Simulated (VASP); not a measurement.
Here is a VASP 6.6.1 calculation.

File INCAR:

```
ALGO = Normal ; EDIFF = 1E-6
ENCUT = 500 ; GGA = PE
GGA_COMPAT = F ; ISIF = 2
ISMEAR = 0 ; LASPH = T
LCHARG = F ; LREAL = F
LWAVE = F ; NBANDS = 50
NELM = 120 ; PREC = Accurate
SIGMA = 0.02
```

The input KPOINTS:

```
k-points
0
Gamma
  4 8 6
```

File POSCAR:

```
GeS
1.0
   10.7740377575      0.0000000000      0.0000000000
    0.0000000000      3.6678437896      0.0000000000
    0.0000000000      0.0000000000      4.4512819212
Ge S
4 4
Direct
    0.1257789549      0.2500000000      0.6348514102
    0.8742210451      0.7500000000      0.3651485898
    0.3742210451      0.7500000000      0.1348514102
    0.6257789549      0.2500000000      0.8651485898
    0.8471019381      0.2500000000      0.0028091568
    0.1528980619      0.7500000000      0.9971908432
    0.6528980619      0.7500000000      0.5028091568
    0.3471019381      0.2500000000      0.4971908432
```

Potentials or basis: VASP PAW PBE potentials, release 64 (Ge_d, S).

Launch:

```console
$ cat potpaw_PBE.64/Ge_d/POTCAR potpaw_PBE.64/S/POTCAR > POTCAR
$ mpirun -np 1 vasp_std > vasp.out
```

(1) Predict the pressure.

(2) Estimate the largest force.

(3) Predict the band gap on the k mesh.

Results:

(1) -0.1 GPa.

(2) 0.006 eV/Å.

(3) 1.24 eV.

Time and hardware: the PBE single point behind this (8 atoms in its input) took 7.7 min (wall time) on one MPI rank of Intel Xeon 8259CL. The host was shared with other jobs, which can slow a run.
